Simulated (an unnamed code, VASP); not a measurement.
# AlCu: VASP beside the unnamed code

Contents of POSCAR:

```
AlCu
1.0
    2.8964838685      0.0000000000      0.0000000000
    0.0000000000      2.8964838685      0.0000000000
    0.0000000000      0.0000000000      2.8964838685
Al Cu
1 1
Direct
    0.0000000000      0.0000000000      0.0000000000
    0.5000000000      0.5000000000      0.5000000000
```

INCAR.step1

```
  PREC = Accurate
  ENCUT = 900
  ISMEAR = 0
  SIGMA = 0.1
  LREAL = False
  LASPH = True
  NELM = 120
  NBANDS = 18
  GGA = PE
  ALGO = Normal
  EDIFF = 1E-5
  LWAVE = True
  LCHARG = False
  GGA_COMPAT = False
```

File INCAR.step2:

```
  PREC = Accurate
  ENCUT = 900
  EDIFF = 1E-6
  ISMEAR = 0
  SIGMA = 0.1
  LREAL = False
  LASPH = True
  NELM = 120
  ALGO = Normal
  ISIF = 2
  LWAVE = False
  LCHARG = False
  METAGGA = R2SCAN
  LMIXTAU = True
  NBANDS = 18
  ISTART = 1
  GGA_COMPAT = False
```

Contents of KPOINTS:

```
Automatic mesh
0
Gamma
  14 14 14
```

Input for the unnamed code:

```yaml
crystal:
  lattice:
    - [2.89648387, 0.0, 0.0]
    - [0.0, 2.89648387, 0.0]
    - [0.0, 0.0, 2.89648387]
  atoms:
    - { symbol: Al, position: [0.0, 0.0, 0.0] }
    - { symbol: Cu, position: [0.5, 0.5, 0.5] }
basis:
  ecutwfc: 500
kpoints:
  mp_grid: { grid: [14, 14, 14] }
hamiltonian:
  xc: r2scan
scf:
  occupations: { method: gaussian, width: 0.1 }
output:
  forces: true
  stress: true
  eigenvalues: true
```

Alike in both runs: task single point; functional r2SCAN; k mesh 14 × 14 × 14; occupations gaussian, width 0.1 eV; no spin polarisation.

|  | VASP | unnamed code |
| --- | --- | --- |
| version | VASP 6.6.1 | unnamed code |
| potentials or method | VASP PAW PBE potentials, release 64 (Al, Cu_sv_GW) | scalar-relativistic, plane waves, PAW |
| plane-wave cutoff (eV) | 900 | 500 |
| valence electrons in the cell | 22 | 22 |

The unnamed code gave:

```
gap on the k mesh at the Fermi level (eV) : none
pressure (GPa)                            : 9.5
```

**Question.** Estimate VASP's values.

**Answer.** gap on the k mesh at the Fermi level (eV): none; pressure (GPa): 8.7.

VASP's potentials were made for PBE, not for r2SCAN. A gap of «none» marks a metal or a gap that the smearing closes. With one functional, cell and mesh, what is left measures potentials, basis and numerics.

Run times:

- unnamed code: 5.3 s of wall time on 1 thread of an Arm Neoverse V2, started by `dft run input.yaml --threads 1 --pin off --max-ram 2560MiB --backend cpu --events-out ev --progress --plain --runs-dir out`.

Each time is that of a single run on a shared host, so it is rough. A time includes anything else that the run computed. The unnamed code was a development build. These times show the scale of the cost.
